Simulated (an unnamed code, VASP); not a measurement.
## One calculation of CuNiAu, two programs

INCAR

```
PREC     = Accurate       # precision mode
ENCUT    = 600            # plane-wave cutoff, eV
EDIFF    = 1E-6           # SCF threshold, eV
ISMEAR   = 0              # smearing method
SIGMA    = 0.1            # smearing width, eV
LREAL    = False          # projectors in reciprocal space
LASPH    = True           # aspherical terms in the spheres
NELM     = 120            # most SCF steps
ALGO     = Normal         # electronic algorithm
ISIF     = 2              # what is computed and relaxed
LWAVE    = False          # write WAVECAR
LCHARG   = False          # write CHGCAR
GGA      = PE             # functional
NBANDS   = 23             # bands
GGA_COMPAT= False
```

File KPOINTS:

```
Automatic mesh
0
Gamma
  3 3 1
```

The input POSCAR:

```
CuNiAu
1.0
    2.7458229106      0.0000000000      0.0000000000
   -1.3729114553      2.3779523948      0.0000000000
    0.0000000000      0.0000000000      6.3409791168
Cu Ni Au
1 1 1
Direct
    0.0000000000      0.0000000000      0.3509230000
    0.6666666667      0.3333333333      0.6512210000
    0.3333333333      0.6666666667      0.9978560000
```

Input for the unnamed code:

```yaml
crystal:
  lattice:
    - [2.7458229106, 0.0, 0.0]
    - [-1.3729114553, 2.3779523948, 0.0]
    - [0.0, 0.0, 6.3409791168]
  atoms:
    - { symbol: Cu, position: [0.0, 0.0, 0.350923] }
    - { symbol: Ni, position: [0.6666666667, 0.3333333333, 0.651221] }
    - { symbol: Au, position: [0.3333333333, 0.6666666667, 0.997856] }
basis:
  ecutwfc: 420
kpoints:
  mp_grid: { grid: [3, 3, 1] }
hamiltonian:
  xc: pbe
scf:
  occupations: { method: gaussian, width: 0.1 }
output:
  forces: true
  stress: true
  eigenvalues: true
```

Alike in both runs: task single point; functional PBE; k mesh 3 × 3 × 1; occupations gaussian, width 0.1 eV; no spin polarisation.

|  | VASP | unnamed code |
| --- | --- | --- |
| version | VASP 6.6.1 | unnamed code |
| potentials or method | VASP PAW PBE potentials, release 64 (Cu, Ni, Au), cutoff 600 eV | scalar-relativistic, plane waves, PAW |
| valence electrons in the cell | 32 | 56 |

VASP gave:

| Property | Result |
| --- | --- |
| gap on the k mesh at the Fermi level (eV) | none |
| pressure (GPa) | 0.9 |
| traceless stress, the component that is largest in VASP (GPa) | -2.15 |
| rms of the force components (eV/Å) | 0.053 |

Estimate the unnamed code's values.

gap on the k mesh at the Fermi level (eV): none; pressure (GPa): 0.6; traceless stress, the component that is largest in VASP (GPa): -2.11; rms of the force components (eV/Å): 0.048.

Atom by atom the forces differ by 0.006 eV/Å (rms over components). A gap of «none» marks a metal or a gap that the smearing closes. The functional is the same, so the differences come from potentials, cutoffs and numerics. VASP's potentials hold 32 valence electrons a cell and the unnamed code's 56, so a difference there can come from the potentials and not from the codes.

The k mesh is coarse, so the values compare programs but aren't converged. Spin-orbit coupling is off throughout.

How long it took:

|  | unnamed code | VASP |
| --- | --- | --- |
| wall time | 0.85 s | not given |
| run on | 1 thread | 1 core |
| processor | not recorded | Intel Xeon 8259CL |
| launch command | `dft run input.yaml --threads 1 --pin off --max-ram 1331MiB --backend cpu --events-out ev --progress --plain --runs-dir out` | `mpirun -np 1 vasp_std > vasp.out` |

Each run was timed once on a host shared with other jobs, which can slow it. A time includes anything else that the run computed. The unnamed code was a development build.
